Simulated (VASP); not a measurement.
The system is TiO2.

```
CELL_PARAMETERS angstrom
5.58222 0.00000 0.00000
-2.79111 4.83435 0.00000
0.00000 0.00000 6.08247
ATOMIC_POSITIONS crystal
Ti 0.46694 0.00000 0.33333
Ti 0.00000 0.46694 0.66667
Ti 0.53306 0.53306 0.00000
O 0.58107 0.85143 0.12066
O 0.72963 0.14857 0.54600
O 0.27037 0.41893 0.78733
O 0.85143 0.58107 0.87934
O 0.14857 0.72963 0.45400
O 0.41893 0.27037 0.21267
```

| Item | Value |
| --- | --- |
| Program | VASP 6.6.1 |
| Task | relaxation of cell and atoms |
| Functional | PBE |
| Potentials or basis | VASP PAW PBE potentials, release 64 (Ti_sv, O) |
| Cutoff | 600 eV |
| k mesh | 6 × 6 × 5 |
| Occupations | fermi-dirac, width 0.05 eV |
| Spin | no spin polarisation |
| Hubbard terms | Ti d U = 3.0 eV |

At the start: pressure 5.7 GPa; volume 18.24 Å³/atom.

Q: How do energy, volume and symmetry change on relaxing?

A: Over 48 steps the energy falls by 18.4 meV/atom and the volume is 20.49 Å³/atom (+12.3 %); space group P3_121 (No. 152, to 0.1 Å) before and after.

The path:
```
step  energy change (eV)  largest force (eV/Å)  pressure (GPa)  volume (Å³)
   1              0.0000                0.4017            5.73       164.14
   3             -0.1294                0.0741            0.01       171.12
   5             -0.1307                0.0567            0.11       171.21
   7             -0.1340                0.0670            0.00       173.30
   9             -0.1355                0.0701           -0.06       173.21
  11             -0.1360                0.1174           -0.13       173.61
  13             -0.1383                0.1150           -0.09       174.14
  15             -0.1459                0.1093           -0.02       176.28
  17             -0.1518                0.1461           -0.89       185.00
  19             -0.1511                0.1884            0.89       180.39
  21             -0.1594                0.0405            0.05       181.46
  23             -0.1577                0.1677            0.34       181.73
  25             -0.1618                0.0166            0.03       182.04
  27             -0.1622                0.0234           -0.09       182.41
  29             -0.1624                0.0175           -0.03       182.36
  31             -0.1633                0.0377           -0.02       183.02
  33             -0.1636                0.0790           -0.02       183.92
  35             -0.1638                0.0688           -0.03       184.08
  37             -0.1644                0.0434           -0.05       184.72
  39             -0.1644                0.0417           -0.06       184.96
  41             -0.1648                0.0368           -0.01       184.80
  43             -0.1650                0.0740            0.21       184.07
  45             -0.1653                0.0389            0.10       184.38
  47             -0.1656                0.0190           -0.09       184.38
  48             -0.1657                0.0086           -0.03       184.38
```

Final structure:
```
CELL_PARAMETERS angstrom
5.79181 0.00000 0.00000
-2.89590 5.01585 0.00000
0.00000 0.00000 6.34669
ATOMIC_POSITIONS crystal
Ti 0.48587 0.00000 0.33333
Ti 0.00000 0.48587 0.66667
Ti 0.51413 0.51413 0.00000
O 0.57502 0.81352 0.14694
O 0.76150 0.18648 0.51973
O 0.23850 0.42498 0.81360
O 0.81352 0.57502 0.85306
O 0.18648 0.76150 0.48027
O 0.42498 0.23850 0.18640
```

The PBE+U cell relaxation behind this (9 atoms in its input) took 2.8 h on one MPI rank of virtual AMD Turin. Command: `mpirun -np 1 vasp_std > vasp.out`. The host was shared with other jobs, which can slow a run.
